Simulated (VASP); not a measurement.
# Mg2NCl in VASP: further runs

Runs on Mg2NCl. Level: PBE. Tasks: single point.

Everything below comes from runs of VASP 6.6.1. Logs are shortened: lines on timing, memory, paths and dates and some standing lists are left out, and cuts for length are marked.

### 1 The cell of the first run

The structure is trigonal, space group R-3m (No. 166). Conventional cell: a = 3.365 Å, b = 3.365 Å, c = 18.246 Å, α = 90.00°, β = 90.00°, γ = 120.00°. Within 3.7 Å of Cl (site symmetry -3m) lie 6 Mg at 2.80 Å and 6 Cl at 3.37 Å and 6 N at 3.61 Å. Mg (site symmetry 3m) has 3 N at 2.20 Å and 3 Cl at 2.80 Å and 3 Mg at 2.82 Å within 2.9 Å. Within 2.9 Å of N (site symmetry -3m) lie 6 Mg at 2.20 Å.

### 2 Single point, PBE

INCAR

```
PREC = Accurate ; ENCUT = 520
EDIFF = 1E-7 ; ISMEAR = -1
SIGMA = 0.05 ; LREAL = False
LASPH = True ; NELM = 100
ALGO = Normal ; ISIF = 2
LWAVE = False ; LCHARG = False
GGA = PE ; NBANDS = 16
```

KPOINTS

```
regular mesh
0
Gamma
  9 9 9
```

POSCAR

```
Mg2NCl
1.0
    1.6825199987      0.9714033741      6.0819725985
   -1.6825199987      0.9714033741      6.0819725985
    0.0000000000     -1.9428067484      6.0819725985
Cl Mg N
1 2 1
Direct
    0.0000000000      0.0000000000      0.0000000000
    0.7771850000      0.7771850000      0.7771850000
    0.2228150000      0.2228150000      0.2228150000
    0.5000000000      0.5000000000      0.5000000000
```

Potentials or basis: VASP PAW PBE potentials, release 64 (Cl, Mg, N).

Run with:

```console
$ cat potpaw_PBE.64/Cl/POTCAR potpaw_PBE.64/Mg/POTCAR potpaw_PBE.64/N/POTCAR > POTCAR
$ mpirun -np 1 vasp_std > vasp.out
```

OUTCAR:

```text
PREC = Accurate
   ENCUT = 520
   EDIFF = 1E-7
   ISMEAR = -1
   LREAL = False
   LASPH = True
   NELM = 100
   ISIF = 2
   GGA = PE

 ion  position               nearest neighbor table
   1  0.000  0.000  0.000-   2 2.80   2 2.80   3 2.80   3 2.80   2 2.80   3 2.80
   2  0.777  0.777  0.777-   4 2.20   4 2.20   4 2.20   1 2.80   1 2.80   1 2.80   3 2.82   3 2.82
                             3 2.82
   3  0.223  0.223  0.223-   4 2.20   4 2.20   4 2.20   1 2.80   1 2.80   1 2.80   2 2.82   2 2.82
                             2 2.82
   4  0.500  0.500  0.500-   3 2.20   3 2.20   2 2.20   2 2.20   3 2.20   2 2.20

  LATTYP: Found a trigonal (rhomboedric) cell.
 ALAT       =     6.3847387378
 COS(alpha) =     0.8611121662

  Lattice vectors:

 A1 = (   1.6825199987,   0.9714033741,   6.0819725985)
 A2 = (  -1.6825199987,   0.9714033741,   6.0819725985)
 A3 = (   0.0000000000,  -1.9428067484,   6.0819725985)

Analysis of symmetry for initial positions (statically):
=====================================================================
 Subroutine PRICEL returns:
 Original cell was already a primitive cell.

 Routine SETGRP: Setting up the symmetry group for a
 trigonal (rhombohedral) supercell.

 Subroutine GETGRP returns: Found 12 space group operations
 (whereof 12 operations were pure point group operations)
 out of a pool of 12 trial point group operations.

The static configuration has the point symmetry D_3d.

Analysis of symmetry for dynamics (positions and initial velocities):
=====================================================================
 Subroutine PRICEL returns:
 Original cell was already a primitive cell.

 Routine SETGRP: Setting up the symmetry group for a
 trigonal (rhombohedral) supercell.

 Subroutine GETGRP returns: Found 12 space group operations
 (whereof 12 operations were pure point group operations)
 out of a pool of 12 trial point group operations.

The dynamic configuration has the point symmetry D_3d.

 Subroutine INISYM returns: Found 12 space group operations
 (whereof 12 operations are pure point group operations),
 and found     1 'primitive' translations

----------------------------------------------------------------------------------------

                                     Primitive cell

  volume of cell :      59.6425

  direct lattice vectors                    reciprocal lattice vectors
     1.682519999  0.971403374  6.081972599     0.297173288  0.171573078  0.054806780
    -1.682519999  0.971403374  6.081972599    -0.297173288  0.171573078  0.054806780
     0.000000000 -1.942806748  6.081972599     0.000000000 -0.343146156  0.054806780

  length of vectors
     6.384738738  6.384738738  6.384738738     0.347495420  0.347495420  0.347495420

  position of ions in fractional coordinates (direct lattice)
     0.000000000  0.000000000  0.000000000
     0.777185000  0.777185000  0.777185000
     0.222815000  0.222815000  0.222815000
     0.500000000  0.500000000  0.500000000

  ion indices of the primitive-cell ions
   primitive index   ion index
                 1           1
                 2           2
                 3           3
                 4           4

----------------------------------------------------------------------------------------

 KPOINTS: regular mesh

Automatic generation of k-mesh.
 Grid dimensions read from file:
 generate k-points for:    9    9    9

 Generating k-lattice:

  Cartesian coordinates                     Fractional coordinates (reciprocal lattice)
     0.033019254  0.019063675  0.006089642     0.111111111  0.000000000  0.000000000
    -0.033019254  0.019063675  0.006089642     0.000000000  0.111111111  0.000000000
     0.000000000 -0.038127351  0.006089642     0.000000000  0.000000000  0.111111111

  Length of vectors
     0.038610602  0.038610602  0.038610602

  Shift w.r.t. Gamma in fractional coordinates (k-lattice)
     0.000000000  0.000000000  0.000000000

 Subroutine IBZKPT returns following result:
 ===========================================

 Found     85 irreducible k-points:

 Following reciprocal coordinates:
            Coordinates               Weight
  0.000000  0.000000  0.000000      1.000000
  0.111111  0.000000 -0.000000      6.000000
  0.222222 -0.000000 -0.000000      6.000000
  0.333333 -0.000000  0.000000      6.000000
  0.444444 -0.000000 -0.000000      6.000000
  0.111111  0.111111 -0.000000      6.000000
[... 16 lines left out ...]
 -0.333333  0.333333  0.000000      6.000000
  0.444444  0.444444 -0.000000      6.000000
 [... further k-points ...]
   k-points           NKPTS =     85   k-points in BZ     NKDIM =     85   number of bands    NBANDS=     16
   number of dos      NEDOS =    301   number of ions     NIONS =      4
   total plane-waves  NPLWV = 110592
   dimension x,y,z NGX =    48 NGY =   48 NGZ =   48
   dimension x,y,z NGXF=    96 NGYF=   96 NGZF=   96
   ions per type =               1   2   1
   NGX,Y,Z   is equivalent  to a cutoff of  12.50, 12.50, 12.50 a.u.
   NGXF,Y,Z  is equivalent  to a cutoff of  25.00, 25.00, 25.00 a.u.
 SYSTEM =  unknown system
   PREC   = accura    normal or accurate (medium, high low for compatibility)
   ISTART =      0    job   : 0-new  1-cont  2-samecut
   ICHARG =      2    charge: 1-file 2-atom 10-const
   ISPIN  =      1    spin polarized calculation?
   LNONCOLLINEAR =      F non collinear calculations
   LSORBIT =      F    spin-orbit coupling
   LASPH  =      T    aspherical Exc in radial PAW
   ENCUT  =  520.0 eV  38.22 Ry    6.18 a.u.  11.87 11.87 11.87*2*pi/ulx,y,z
   NELM   =    100;   NELMIN=  2; NELMDL= -5     # of ELM steps
   EDIFF  = 0.1E-06   stopping-criterion for ELM
   LREAL  =      F    real-space projection
   EDIFFG = 0.1E-05   stopping-criterion for IOM
   NSW    =      0    number of steps for IOM
   IBRION =     -1    ionic relax: 0-MD 1-quasi-New 2-CG
   NFREE  =      0    steps in history (QN), initial steepest desc. (CG)
   ISIF   =      2    stress and relaxation
   ISYM   =      2    0-nonsym 1-usesym 2-fastsym
   POTIM  = 0.5000    time-step for ionic-motion
   TEBEG  =    0.0;   TEEND  =   0.0 temperature during run
   PSTRESS=    0.0 pullay stress
   NELECT =      16.0000    total number of electrons
   NUPDOWN=      -1.0000    fix difference up-down
   EMIN   =  10.00;   EMAX   =-10.00  energy-range for DOS
   EFERMI =   0.00;   METHOD = LEGACY
   ISMEAR =    -1;   SIGMA  =   0.05  broadening in eV -4-tet -1-fermi 0-gaus
   EFERMI_NEDOS =   21; number of points for ismear=-14 and -15
   IALGO  =     38    algorithm
   IMIX   =      4    mixing-type and parameters
     AMIX     =   0.40;   BMIX     =  1.00
     AMIX_MAG =   1.60;   BMIX_MAG =  1.00
  volume/ion in A,a.u.               =      14.91       100.62
  Fermi-wavevector in a.u.,A,eV,Ry     =   1.055836  1.995240 15.167623  1.114789
  Thomas-Fermi vector in A             =   2.191049
   LORBIT       =      0    0 simple, 1 ext, 2 COOP (PROOUT), +10 PAW based schemes
   GGA     = PE    functional components
[... 5 lines left out ...]
 non-spin polarized calculation
  energy-cutoff  :      520.00
  volume of cell :       59.64
 maximum number of plane-waves:      1637
   NGX = 23   NGY = 23   NGZ = 23

 number of electron      16.0000002 magnetization

 Free energy of the ion-electron system (eV)
  ---------------------------------------------------
  ext. energy  EPLUGINS =         0.00000000
  ---------------------------------------------------
  free energy    TOTEN  =       -17.77636967 eV

  energy without entropy =      -17.77636967  energy(sigma->0) =      -17.77636967

 E-fermi :   4.7926     XC(G=0):  -9.7543

 val. band max:        3.7294909019   @ k =   0.0000   0.0000   0.0000
 cond. band min:       5.6817567990   @ k =   0.0000   0.0000   0.0000
 fundamental gap:      1.9522658971
 Fermi energy:         4.7926014926

 k-point     1 :       0.0000    0.0000    0.0000
  band No.  band energies     occupation
      1     -12.6042      2.00000
      2      -8.8854      2.00000
      3      -2.3451      2.00000
      4       1.3591      2.00000
      5       1.3591      2.00000
      6       2.7256      2.00000
[... 8 lines left out ...]
     15      13.8977      0.00000
     16      13.8977      0.00000

 k-point     2 :       0.1111    0.0000   -0.0000
  band No.  band energies     occupation
      1     -12.5215      2.00000
      2      -8.7999      2.00000
      3      -2.2014      2.00000
      4       0.8193      2.00000
      5       1.2611      2.00000
      6       2.7053      2.00000
[... 8 lines left out ...]
     15      13.4116      0.00000
     16      14.0516      0.00000

 k-point     3 :       0.2222   -0.0000   -0.0000
  band No.  band energies     occupation
      1     -12.3007      2.00000
      2      -8.5691      2.00000
      3      -1.8037      2.00000
      4      -0.2996      2.00000
      5       1.0275      2.00000
      6       1.7642      2.00000
[... 8 lines left out ...]
     15      13.6622      0.00000
     16      14.6722      0.00000

 k-point     4 :       0.3333   -0.0000    0.0000
  band No.  band energies     occupation
      1     -12.0259      2.00000
      2      -8.2763      2.00000
      3      -1.3941      2.00000
      4      -1.2258      2.00000
      5       0.6852      2.00000
      6       0.7837      2.00000
[... 8 lines left out ...]
     15      13.4558      0.00000
     16      15.4124      0.00000

 k-point     5 :       0.4444   -0.0000   -0.0000
  band No.  band energies     occupation
      1     -11.8298      2.00000
      2      -8.0629      2.00000
      3      -1.9903      2.00000
      4      -0.8146      2.00000
      5       0.0407      2.00000
      6       0.6350      2.00000
[... 8 lines left out ...]
     15      13.2722      0.00000
     16      15.5584      0.00000

 k-point     6 :       0.1111    0.1111   -0.0000
  band No.  band energies     occupation
      1     -12.5207      2.00000
      2      -8.8039      2.00000
      3      -2.1808      2.00000
      4       0.8144      2.00000
      5       1.2583      2.00000
      6       2.6259      2.00000
[... 8 lines left out ...]
     15      13.4405      0.00000
     16      14.0388      0.00000

 k-point     7 :       0.2222    0.1111    0.0000
  band No.  band energies     occupation
      1     -12.3681      2.00000
      2      -8.6474      2.00000
      3      -1.8992      2.00000
      4       0.0493      2.00000
      5       1.0201      2.00000
      6       2.1191      2.00000
[... 8 lines left out ...]
     15      13.5625      0.00000
     16      14.2940      0.00000

 k-point     8 :       0.3333    0.1111   -0.0000
  band No.  band energies     occupation
      1     -12.1182      2.00000
      2      -8.3817      2.00000
      3      -1.4473      2.00000
      4      -0.9073      2.00000
      5       0.6225      2.00000
      6       1.2002      2.00000
[... 8 lines left out ...]
     15      14.0251      0.00000
     16      14.6390      0.00000

 k-point     9 :       0.4444    0.1111   -0.0000
  band No.  band energies     occupation
      1     -11.8786      2.00000
      2      -8.1181      2.00000
      3      -1.6959      2.00000
      4      -0.9602      2.00000
      5       0.2313      2.00000
      6       0.5355      2.00000
[... 8 lines left out ...]
     15      14.0512      0.00000
     16      15.2370      0.00000
[... 172 lines left out ...]
 k-point    19 :      -0.2222    0.2222    0.0000
  band No.  band energies     occupation
      1     -11.9009      2.00000
      2      -8.1311      2.00000
      3      -1.3989      2.00000
      4      -1.0740      2.00000
      5      -0.0264      2.00000
      6       0.6887      2.00000
[... 8 lines left out ...]
     15      13.7587      0.00000
     16      14.5394      0.00000

 k-point    20 :       0.3333    0.3333   -0.0000
  band No.  band energies     occupation
      1     -12.0235      2.00000
      2      -8.2804      2.00000
      3      -1.4631      2.00000
      4      -1.3505      2.00000
      5       0.7672      2.00000
      6       1.0115      2.00000
[... 8 lines left out ...]
     15      13.4399      0.00000
     16      15.4412      0.00000

 k-point    21 :       0.4444    0.3333   -0.0000
  band No.  band energies     occupation
      1     -11.8777      2.00000
      2      -8.1126      2.00000
      3      -1.7948      2.00000
      4      -1.2113      2.00000
      5       0.3348      2.00000
      6       0.8967      2.00000
[... 8 lines left out ...]
     15      13.5247      0.00000
     16      15.5581      0.00000

 k-point    22 :      -0.4444    0.3333    0.0000
  band No.  band energies     occupation
      1     -11.7465      2.00000
      2      -7.9594      2.00000
      3      -1.7598      2.00000
      4      -1.0127      2.00000
      5      -0.4846      2.00000
      6       1.0029      2.00000
[... 8 lines left out ...]
     15      14.2133      0.00000
     16      15.3428      0.00000

 k-point    23 :      -0.3333    0.3333    0.0000
  band No.  band energies     occupation
      1     -11.6941      2.00000
      2      -7.8992      2.00000
      3      -1.3133      2.00000
      4      -1.2361      2.00000
      5      -0.7939      2.00000
      6       0.9723      2.00000
[... 8 lines left out ...]
     15      14.8285      0.00000
     16      15.1910      0.00000

 k-point    24 :       0.4444    0.4444   -0.0000
  band No.  band energies     occupation
      1     -11.8287      2.00000
      2      -8.0516      2.00000
      3      -2.1334      2.00000
      4      -1.2750      2.00000
      5       0.6143      2.00000
      6       0.8030      2.00000
[... 8 lines left out ...]
     15      13.3034      0.00000
     16      15.5155      0.00000

 [... further k-points ...]

------------------------ aborting loop because EDIFF is reached ----------------------------------------

  FORCE on cell =-STRESS in cart. coord.  units (eV):
  Direction    XX          YY          ZZ          XY          YZ          ZX
  --------------------------------------------------------------------------------------
  -------------------------------------------------------------------------------------
  Total       -1.4026065     -1.4026065     -1.1725619      0.0000000      0.0000000      0.0000000
  in kB      -37.6782624    -37.6782624    -31.4985669      0.0000000      0.0000000      0.0000000
  external PRESSURE =     -35.6183639 kB  Pullay stress =       0.0000000 kB

 VOLUME and BASIS-vectors are now :
 -----------------------------------------------------------------------------
  energy-cutoff  :      520.00
  volume of cell :       59.64
      direct lattice vectors                 reciprocal lattice vectors
     1.682519999  0.971403374  6.081972599     0.297173288  0.171573078  0.054806780
    -1.682519999  0.971403374  6.081972599    -0.297173288  0.171573078  0.054806780
     0.000000000 -1.942806748  6.081972599     0.000000000 -0.343146156  0.054806780

 POSITION                                       TOTAL-FORCE (eV/Angst)
 -----------------------------------------------------------------------------------
      0.00000      0.00000      0.00000         0.000000      0.000000     -0.000000
      0.00000     -0.00000     14.18045         0.000000     -0.000000      0.211098
      0.00000     -0.00000      4.06546         0.000000      0.000000     -0.211098
      0.00000     -0.00000      9.12296         0.000000      0.000000     -0.000000
 -----------------------------------------------------------------------------------
    total drift:                                0.000000     -0.000000     -0.000000

  FREE ENERGIE OF THE ION-ELECTRON SYSTEM (eV)
  ---------------------------------------------------
  free  energy   TOTEN  =       -17.7763696657 eV

  energy  without entropy=      -17.7763696656  energy(sigma->0) =      -17.77636967
```

Run time: 6.1 min. Hardware: 1 thread of Intel Xeon 8259CL, shared host; peak memory 0.37 GiB.

Results:

```yaml
Free_energy: -17.7764 eV
Pressure: -3.6 GPa
Largest_force: 0.211 eV/Å
Band_gap_on_the_k_mesh: 1.95 eV
```

Forces on the atoms (eV/Å):
```
Cl   0.000  0.000  0.000
Mg   0.000  0.000  0.211
Mg   0.000  0.000 -0.211
N    0.000  0.000  0.000
```

Caveat: the cell stands under tension. A k mesh can miss the band edges.

### 3 Single point, PBE

This run uses another cell than the first one, of 15.20 Å³/atom.

INCAR

```
PREC = Accurate
ENCUT = 520
EDIFF = 1E-7
ISMEAR = -1
SIGMA = 0.05
LREAL = False
LASPH = True
NELM = 60
ALGO = Normal
ISIF = 2
LWAVE = False
LCHARG = False
GGA = PE
NBANDS = 16
```

KPOINTS

```
Automatic mesh
0
Gamma
  9 9 9
```

POSCAR

```
Mg2NCl
1.0
    1.6932369755      0.9775908236      6.1207123219
   -1.6932369755      0.9775908236      6.1207123219
    0.0000000000     -1.9551816473      6.1207123219
Cl Mg N
1 2 1
Direct
    0.0000000000      0.0000000000      0.0000000000
    0.7771850000      0.7771850000      0.7771850000
    0.2228150000      0.2228150000      0.2228150000
    0.5000000000      0.5000000000      0.5000000000
```

Potentials or basis: VASP PAW PBE potentials, release 64 (Cl, Mg, N).

Run with:

```console
$ cat potpaw_PBE.64/Cl/POTCAR potpaw_PBE.64/Mg/POTCAR potpaw_PBE.64/N/POTCAR > POTCAR
$ mpirun -np 1 vasp_std > vasp.out
```

Run time: 5.8 min. Hardware: 1 thread of Intel Xeon 8259CL, shared host; peak memory 0.37 GiB.

It converged, with:

```yaml
Free_energy: -17.7465 eV
Pressure: -4.9 GPa
Largest_force: 0.277 eV/Å
Band_gap_on_the_k_mesh: 1.83 eV
```

Forces in eV/Å, atoms in the order of the input:
```
Cl   0.000  0.000  0.000
Mg   0.000  0.000  0.277
Mg   0.000  0.000 -0.277
N    0.000  0.000  0.000
```

Stress tensor (GPa, compression positive):
```
-5.18  0.00  0.00
 0.00 -5.18  0.00
 0.00  0.00 -4.32
```

Levels at points of the mesh, in eV from the valence-band top:
| k point | band 6 | band 7 | band 8 | band 9 | band 10 | band 11 |
| --- | --- | --- | --- | --- | --- | --- |
| (0.00, 0.00, 0.00) | -1.00 | 0.00 | 0.00 | 1.83 | 5.13 | 7.80 |

Caveat: the cell stands under tension. A k mesh can miss the band edges.

### 4 Single point, PBE (atoms moved at random)

INCAR

```
SYSTEM = Mg2NCl
  ALGO = Normal
  EDIFF = 1E-7
  ENCUT = 520
  GGA = PE
  ISIF = 2
  ISMEAR = -1
  LASPH = .True.
  LCHARG = .False.
  LREAL = .False.
  LWAVE = .False.
  NBANDS = 16
  NELM = 100
  PREC = Accurate
  SIGMA = 0.05
```

KPOINTS

```
k-points
0
Gamma
  9 9 9
  0 0 0
```

POSCAR

```
Mg2NCl
1.0
    1.6606666161      0.9587863178      6.0029770000
   -1.6606666161      0.9587863178      6.0029770000
    0.0000000000     -1.9175726357      6.0029770000
Cl Mg N
1 2 1
Direct
   -0.0024460000      0.0064880000     -0.0051710000
    0.7846520000      0.7716600000      0.7759910000
    0.2343590000      0.2164170000      0.2144430000
    0.5009860000      0.5090760000      0.4905260000
```

Run with:

```console
$ cat potpaw_PBE.64/Cl/POTCAR potpaw_PBE.64/Mg/POTCAR potpaw_PBE.64/N/POTCAR > POTCAR
$ mpirun -np 1 vasp_std > vasp.out
```

Wall time 23 min (1 thread of Intel Xeon 8259CL, shared host); peak memory 0.58 GiB.

It converged, with:

```
Free energy            : -17.7957 eV
Pressure               : -0.1 GPa
Largest force          : 0.343 eV/Å
Band gap on the k mesh : 2.27 eV
```

Forces in eV/Å, atoms in the order of the input:
```
Cl   0.005  0.005  0.034
Mg  -0.114  0.107 -0.126
Mg  -0.192  0.018  0.194
N    0.300 -0.130 -0.102
```

Stress tensor (GPa, compression positive):
```
-0.12 -0.03 -0.20
-0.03 -0.27 -0.22
-0.20 -0.22  0.19
```

Levels at points of the mesh, in eV from the valence-band top:
```tsv
k point	band 4	band 5	band 6	band 7	band 8	band 9	band 10	band 11	band 12	band 13
(0.00, 0.00, 0.00)	-2.24	-2.23	-0.97	-0.03	0.00	2.27	5.45	8.39	8.98	9.61
```

Caveat: the cell differs from its parent crystal (atoms moved at random). A k mesh can miss the band edges.

### 5 The runs side by side

```csv
cell,gap on the mesh (eV),pressure (GPa),largest force (eV/Å)
"a = 6.385 Å, angles 30.6°, 4 atoms, atomic positions A",1.95,-3.6,0.21
"a = 6.425 Å, angles 30.6°, 4 atoms, atomic positions A",1.83,-4.9,0.28
"a = 6.302 Å, angles 30.6°, 4 atoms, atomic positions B",2.27,-0.1,0.34
```

Alike in all rows: task single point; level PBE; potentials or basis VASP PAW PBE potentials, release 64 (Cl, Mg, N); no spin polarisation; k mesh 9 × 9 × 9; cutoff (eV) 520; smearing fermi-dirac 0.05 eV.

Caveats: the cell stands under tension (at least some runs).

Total energies depend on the potentials used, so only differences within one code and one set of settings carry meaning.
